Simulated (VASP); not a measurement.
# BiP in VASP: relaxation of the atoms with PBE+D3(BJ)

Aim: the relaxation of the atoms of BiP with PBE+D3(BJ).

All numbers are computed with VASP 6.6.1; they aren't measurements. Logs are shortened: lines on timing, memory, paths and dates and some standing lists are left out, and cuts for length are marked.

## Step 1: The cell of the first run

The cell holds a slab with vacuum, 2 atoms: a = 4.107 Å, b = 4.107 Å, c = 28.000 Å, α = 90.00°, β = 90.00°, γ = 120.00°.

## Step 2: Relaxation of the atoms, PBE+D3(BJ) (biaxial strain +0.070)

Contents of INCAR:

```
SYSTEM = BiP
PREC     = Accurate       ! precision mode
ENCUT    = 450            ! plane-wave cutoff, eV
EDIFF    = 1E-7           ! SCF threshold, eV
ISMEAR   = 0              ! smearing method
SIGMA    = 0.02           ! smearing width, eV
LREAL    = .False.        ! projectors in reciprocal space
LASPH    = .True.         ! aspherical terms in the spheres
NELM     = 120            ! most SCF steps
ALGO     = Normal         ! electronic algorithm
ISIF     = 2              ! what is computed and relaxed
LWAVE    = .False.        ! write WAVECAR
LCHARG   = .False.        ! write CHGCAR
LDIPOL   = .True.       
IDIPOL   = 3            
DIPOL    = 0.5 0.5 0.500
GGA      = PE             ! functional
IVDW     = 12             ! dispersion correction
IBRION   = 2              ! ionic algorithm
NSW      = 60             ! ionic steps
EDIFFG   = -0.01          ! ionic threshold
GGA_COMPAT= .False.      
NELMIN   = 4            
NELMDL   = -8
```

Contents of KPOINTS:

```
regular mesh
0
Gamma
  9 9 1
  0 0 0
```

Contents of POSCAR:

```
BiP
1.0
    4.1071561708      0.0000000000      0.0000000000
   -2.0535780854      3.5569015812      0.0000000000
    0.0000000000      0.0000000000     28.0000000000
P Bi
1 1
Direct
    0.3333333333      0.6666666667      0.5265647300
    0.6666666667      0.3333333333      0.4734352700
```

Potentials or basis: VASP PAW PBE potentials, release 64 (P, Bi_d).

On the command line:

```bash
> cat potpaw_PBE.64/P/POTCAR potpaw_PBE.64/Bi_d/POTCAR > POTCAR
> mpirun -np 1 vasp_std > vasp.out
```

OUTCAR:

```text
SYSTEM = BiP
   PREC = Accurate
   ENCUT = 450
   EDIFF = 1E-7
   ISMEAR = 0
   LREAL = .False.
   LASPH = .True.
   NELM = 120
   ISIF = 2
   GGA = PE
   IVDW = 12
   IBRION = 2
   NSW = 60
   EDIFFG = -0.01
   NELMIN = 4
   NELMDL = -8
 IVDW          = 12

 ion  position               nearest neighbor table
   1  0.333  0.667  0.527-   2 2.80   2 2.80   2 2.80
   2  0.667  0.333  0.473-   1 2.80   1 2.80   1 2.80

  LATTYP: Found a hexagonal cell.
 ALAT       =     4.1071561708
 C/A-ratio  =     6.8173692053

  Lattice vectors:

 A1 = (   4.1071561708,   0.0000000000,   0.0000000000)
 A2 = (  -2.0535780854,   3.5569015812,   0.0000000000)
 A3 = (   0.0000000000,   0.0000000000,  28.0000000000)

Analysis of symmetry for initial positions (statically):
=====================================================================
 Subroutine PRICEL returns:
 Original cell was already a primitive cell.

 Routine SETGRP: Setting up the symmetry group for a
 hexagonal supercell.

 Subroutine GETGRP returns: Found  6 space group operations
 (whereof  6 operations were pure point group operations)
 out of a pool of 24 trial point group operations.

The static configuration has the point symmetry C_3v.

Analysis of symmetry for dynamics (positions and initial velocities):
=====================================================================
 Subroutine PRICEL returns:
 Original cell was already a primitive cell.

 Routine SETGRP: Setting up the symmetry group for a
 hexagonal supercell.

 Subroutine GETGRP returns: Found  6 space group operations
 (whereof  6 operations were pure point group operations)
 out of a pool of 24 trial point group operations.

The dynamic configuration has the point symmetry C_3v.

 Subroutine INISYM returns: Found  6 space group operations
 (whereof  6 operations are pure point group operations),
 and found     1 'primitive' translations

----------------------------------------------------------------------------------------

                                     Primitive cell

  volume of cell :     409.0450

  direct lattice vectors                    reciprocal lattice vectors
     4.107156171  0.000000000  0.000000000     0.243477472  0.140571784  0.000000000
    -2.053578085  3.556901581  0.000000000     0.000000000  0.281143568  0.000000000
     0.000000000  0.000000000 28.000000000     0.000000000  0.000000000  0.035714286

  length of vectors
     4.107156171  4.107156171 28.000000000     0.281143568  0.281143568  0.035714286

  position of ions in fractional coordinates (direct lattice)
     0.333333333  0.666666667  0.526564730
     0.666666667  0.333333333  0.473435270

  ion indices of the primitive-cell ions
   primitive index   ion index
                 1           1
                 2           2

----------------------------------------------------------------------------------------

 KPOINTS: regular mesh

Automatic generation of k-mesh.
 Grid dimensions read from file:
 generate k-points for:    9    9    1

 Generating k-lattice:

  Cartesian coordinates                     Fractional coordinates (reciprocal lattice)
     0.027053052  0.015619087  0.000000000     0.111111111  0.000000000  0.000000000
     0.000000000  0.031238174  0.000000000     0.000000000  0.111111111  0.000000000
     0.000000000  0.000000000  0.035714286     0.000000000  0.000000000  1.000000000

  Length of vectors
     0.031238174  0.031238174  0.035714286

  Shift w.r.t. Gamma in fractional coordinates (k-lattice)
     0.000000000  0.000000000  0.000000000

 Subroutine IBZKPT returns following result:
 ===========================================

 Found     12 irreducible k-points:

 Following reciprocal coordinates:
            Coordinates               Weight
  0.000000  0.000000  0.000000      1.000000
  0.111111  0.000000  0.000000      6.000000
  0.222222  0.000000  0.000000      6.000000
  0.333333  0.000000  0.000000      6.000000
  0.444444  0.000000  0.000000      6.000000
  0.111111  0.111111  0.000000      6.000000
  0.222222  0.111111  0.000000     12.000000
  0.333333  0.111111  0.000000     12.000000
  0.444444  0.111111  0.000000      6.000000
  0.222222  0.222222  0.000000      6.000000
  0.333333  0.222222  0.000000     12.000000
  0.333333  0.333333  0.000000      2.000000
   k-points           NKPTS =     12   k-points in BZ     NKDIM =     12   number of bands    NBANDS=     14
   number of dos      NEDOS =    301   number of ions     NIONS =      2
   total plane-waves  NPLWV = 153664
   dimension x,y,z NGX =    28 NGY =   28 NGZ =  196
   dimension x,y,z NGXF=    56 NGYF=   56 NGZF=  392
   ions per type =               1   1
   NGX,Y,Z   is equivalent  to a cutoff of  11.33, 11.33, 11.64 a.u.
   NGXF,Y,Z  is equivalent  to a cutoff of  22.67, 22.67, 23.27 a.u.
 SYSTEM =  BiP
   PREC   = accura    normal or accurate (medium, high low for compatibility)
   ISTART =      0    job   : 0-new  1-cont  2-samecut
   ICHARG =      2    charge: 1-file 2-atom 10-const
   ISPIN  =      1    spin polarized calculation?
   LNONCOLLINEAR =      F non collinear calculations
   LSORBIT =      F    spin-orbit coupling
   LASPH  =      T    aspherical Exc in radial PAW
   ENCUT  =  450.0 eV  33.07 Ry    5.75 a.u.   7.10  7.10 48.43*2*pi/ulx,y,z
   NELM   =    120;   NELMIN=  4; NELMDL= -8     # of ELM steps
   EDIFF  = 0.1E-06   stopping-criterion for ELM
   LREAL  =      F    real-space projection
   EDIFFG = -.1E-01   stopping-criterion for IOM
   NSW    =     60    number of steps for IOM
   IBRION =      2    ionic relax: 0-MD 1-quasi-New 2-CG
   NFREE  =      1    steps in history (QN), initial steepest desc. (CG)
   ISIF   =      2    stress and relaxation
   ISYM   =      2    0-nonsym 1-usesym 2-fastsym
   POTIM  = 0.5000    time-step for ionic-motion
   TEBEG  =    0.0;   TEEND  =   0.0 temperature during run
   PSTRESS=    0.0 pullay stress
   NELECT =      20.0000    total number of electrons
   NUPDOWN=      -1.0000    fix difference up-down
   EMIN   =  10.00;   EMAX   =-10.00  energy-range for DOS
   EFERMI =   0.00;   METHOD = LEGACY
   ISMEAR =     0;   SIGMA  =   0.02  broadening in eV -4-tet -1-fermi 0-gaus
   EFERMI_NEDOS =   21; number of points for ismear=-14 and -15
   IALGO  =     38    algorithm
   IMIX   =      4    mixing-type and parameters
     AMIX     =   0.40;   BMIX     =  1.00
     AMIX_MAG =   1.60;   BMIX_MAG =  1.00
  volume/ion in A,a.u.               =     204.52      1380.19
  Fermi-wavevector in a.u.,A,eV,Ry     =   0.598634  1.131254  4.875814  0.358362
  Thomas-Fermi vector in A             =   1.649812
   LORBIT       =      0    0 simple, 1 ext, 2 COOP (PROOUT), +10 PAW based schemes
   GGA     = PE    functional components
   LHFCALC =     F    Hartree Fock is set to
   AEXX    =    0.0000 exact exchange contribution
   IVDW    =    12    specifies the selected vdW correction
   LEPSILON=     F    determine dielectric tensor
   LRPA    =     F    only Hartree local field effects (RPA)
 conjugate gradient relaxation of ions
 non-spin polarized calculation
 Gauss-broadening in eV      SIGMA  =   0.02
  energy-cutoff  :      450.00
  volume of cell :      409.05
 maximum number of plane-waves:      8901
   NGX = 15   NGY = 15   NGZ = 97

 dipolmoment           0.000000      0.000000     -0.000006 electrons x Angstroem

--------------------------------------- Ionic step        1  -------------------------------------------

 number of electron      19.9999991 magnetization

 Free energy of the ion-electron system (eV)
  ---------------------------------------------------
  ext. energy  EPLUGINS =         0.00000000
  ---------------------------------------------------
  free energy    TOTEN  =        -8.64365917 eV

  energy without entropy =       -8.64365917  energy(sigma->0) =       -8.64365917

------------------------ aborting loop because EDIFF is reached ----------------------------------------

 Edisp (eV)   -0.36636

 E8    (eV) :    -0.1751

  FORCE on cell =-STRESS in cart. coord.  units (eV):
  Direction    XX          YY          ZZ          XY          YZ          ZX
  --------------------------------------------------------------------------------------
  -------------------------------------------------------------------------------------
  Total      -2.87028    -2.87028    -1.11304     0.00000    -0.00000     0.00000
  in kB     -11.24254   -11.24254    -4.35964     0.00000    -0.00000     0.00000
  external pressure =       -8.95 kB  Pullay stress =        0.00 kB
[... 61 lines left out ...]
  energy  without entropy=       -9.0432716698  energy(sigma->0) =       -9.04327167

--------------------------------------- Ionic step        3  -------------------------------------------

 number of electron      19.9999997 magnetization

 dipolmoment           0.000000      0.000000      0.120997 electrons x Angstroem

 Free energy of the ion-electron system (eV)
  ---------------------------------------------------
  ext. energy  EPLUGINS =         0.00000000
  ---------------------------------------------------
  free energy    TOTEN  =        -8.67693929 eV

  energy without entropy =       -8.67693929  energy(sigma->0) =       -8.67693929

 E-fermi :  -3.5534     XC(G=0):  -1.8196

 val. band max:       -3.6884688965   @ k =   0.1111   0.0000   0.0000
 cond. band min:      -3.0924820082   @ k =   0.0000   0.0000   0.0000
 fundamental gap:      0.5959868883
 Fermi energy:        -3.5534137529

 k-point     1 :       0.0000    0.0000    0.0000
  band No.  band energies     occupation
      1     -26.0034      2.00000
      2     -26.0034      2.00000
      3     -25.9517      2.00000
      4     -25.9517      2.00000
      5     -25.9497      2.00000
      6     -15.8378      2.00000
      7     -10.5595      2.00000
      8      -4.2121      2.00000
      9      -4.2121      2.00000
     10      -3.6944      2.00000
     11      -3.0925      0.00000
     12      -0.7464      0.00000
     13      -0.7464      0.00000
     14       0.3581      0.00000
[... 172 lines left out ...]
  band No.  band energies     occupation
      1     -26.0003      2.00000
      2     -25.9847      2.00000
      3     -25.9600      2.00000
      4     -25.9590      2.00000
      5     -25.9300      2.00000
      6     -13.7239      2.00000
      7     -12.6584      2.00000
      8      -7.1092      2.00000
      9      -5.2571      2.00000
     10      -5.2410      2.00000
     11      -1.4696      0.00000
     12      -0.0435      0.00000
     13       0.1908      0.00000
     14       3.3492      0.00000

------------------------ aborting loop because EDIFF is reached ----------------------------------------

 vacuum level on the upper side and lower side of the slab       (xc-potential included)         0.727        -0.741

 Edisp (eV)   -0.36805

 E8    (eV) :    -0.1759

  FORCE on cell =-STRESS in cart. coord.  units (eV):
  Direction    XX          YY          ZZ          XY          YZ          ZX
  --------------------------------------------------------------------------------------
  -------------------------------------------------------------------------------------
  Total      -2.42568    -2.42568    -0.01750     0.00000     0.00000     0.00000
  in kB      -9.50109    -9.50109    -0.06854     0.00000     0.00000     0.00000
  external pressure =       -6.36 kB  Pullay stress =        0.00 kB
[... 17 lines left out ...]
  FREE ENERGIE OF THE ION-ELECTRON SYSTEM (eV)
  ---------------------------------------------------
  free  energy   TOTEN  =        -9.0449861598 eV

  energy  without entropy=       -9.0449861598  energy(sigma->0) =       -9.04498616

 reached required accuracy - stopping structural energy minimisation

 vacuum level on the upper side and lower side of the slab         2.185         0.685
```

It took 6.4 min on 1 thread of Intel Xeon 8259CL, shared host; peak memory 0.45 GiB.

What came out:

```
Free energy                : -9.0450 eV
Energy gained by relaxing  : 17.5 meV/atom
Ionic steps                : 3
Band gap on the k mesh     : 0.60 eV (least direct gap 0.60 eV)
Dispersion energy per atom : -0.184 eV
```

Forces in eV/Å, atoms in the order of the input:
```
P    0.000  0.000 -0.003
Bi   0.000  0.000  0.003
```

The path:
| step | energy change (eV) | largest force (eV/Å) | pressure (GPa) |
| --- | --- | --- | --- |
| 1 | 0.0000 | 0.7479 | -0.89 |
| 2 | -0.0333 | 0.1679 | -0.69 |
| 3 | -0.0350 | 0.0027 | -0.64 |

Final structure:
```cif
data_structure
_symmetry_space_group_name_H-M 'P 1'
_symmetry_Int_Tables_number 1
_cell_length_a 4.1072
_cell_length_b 4.1072
_cell_length_c 28.0000
_cell_angle_alpha 90.000
_cell_angle_beta 90.000
_cell_angle_gamma 120.000
_cell_volume 409.05
loop_
_atom_site_label
_atom_site_type_symbol
_atom_site_fract_x
_atom_site_fract_y
_atom_site_fract_z
_atom_site_occupancy
P1 P 0.33333 0.66667 0.52492 1
Bi1 Bi 0.66667 0.33333 0.47508 1
```

Caveat: the cell differs from its parent crystal (biaxial strain +0.070); spin-orbit coupling is left out, which moves the levels of the heavy elements.
